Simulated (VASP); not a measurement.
Write the native input for VASP 6.6.1 that does the following.

```yaml
Task: single point
Functional: PBE
Potentials_or_basis: VASP PAW PBE potentials, release 64 (Ac, S)
Cutoff: 520 eV
k_mesh: 8 × 8 × 8
Occupations: gaussian, width 0.05 eV
Spin: no spin polarisation
Dipole_correction: no
Further_INCAR_settings: ALGO = Fast; EDIFF = 1e-06; NBANDS = 18
```

The structure of AcS2 lies in POSCAR:

```
AcS2
1.0
    0.0000000000      3.5260496220      3.5260496220
    3.5260496220      0.0000000000      3.5260496220
    3.5260496220      3.5260496220      0.0000000000
Ac S
1 2
Direct
    0.0000000000      0.0000000000      0.0000000000
    0.2500000000      0.2500000000      0.2500000000
    0.7570900874      0.7429099126      0.7570900874
```

This cell differs from its parent crystal: atom 3 (S) moved 0.05 Å along y.

These files were run (other wordings do the same):

INCAR

```
PREC     = Accurate       # precision mode
ENCUT    = 520            # plane-wave cutoff, eV
EDIFF    = 1E-6           # SCF threshold, eV
ISMEAR   = 0              # smearing method
SIGMA    = 0.05           # smearing width, eV
LREAL    = F              # projectors in reciprocal space
LASPH    = T              # aspherical terms in the spheres
NELM     = 100            # most SCF steps
ALGO     = Fast           # electronic algorithm
ISIF     = 2              # what is computed and relaxed
LWAVE    = F              # write WAVECAR
LCHARG   = T              # write CHGCAR
GGA      = PE             # functional
LELF     = T              # ELF
LVHAR    = T            
NBANDS   = 18             # bands
```

KPOINTS

```
regular mesh
0
Gamma
  8 8 8
```

Potentials or basis: VASP PAW PBE potentials, release 64 (Ac, S).

Run with:

```bash
$ cat potpaw_PBE.64/Ac/POTCAR potpaw_PBE.64/S/POTCAR > POTCAR
$ mpirun -np 1 vasp_std > vasp.out
```

Results of the run:

```json
{
  "Pressure": "0.0 GPa",
  "Largest force": "0.143 eV/Å",
  "Band gap on the k mesh": "zero (an odd number of electrons rules out a gap without spin polarisation)"
}
```

Caveat: the cell differs from its parent crystal (atom 3 (S) moved 0.05 Å along y); spin-orbit coupling is left out, which moves the levels of the heavy elements; an odd number of electrons without spin polarisation forces a metal; a magnetic or distorted state may lie lower.

Wall time 5 min on 1 thread of Intel(R) Xeon(R) Platinum 8259CL CPU @ 2.50GHz (Skylake/Cascade Lake) (shared host), peak memory 0.37 GiB.
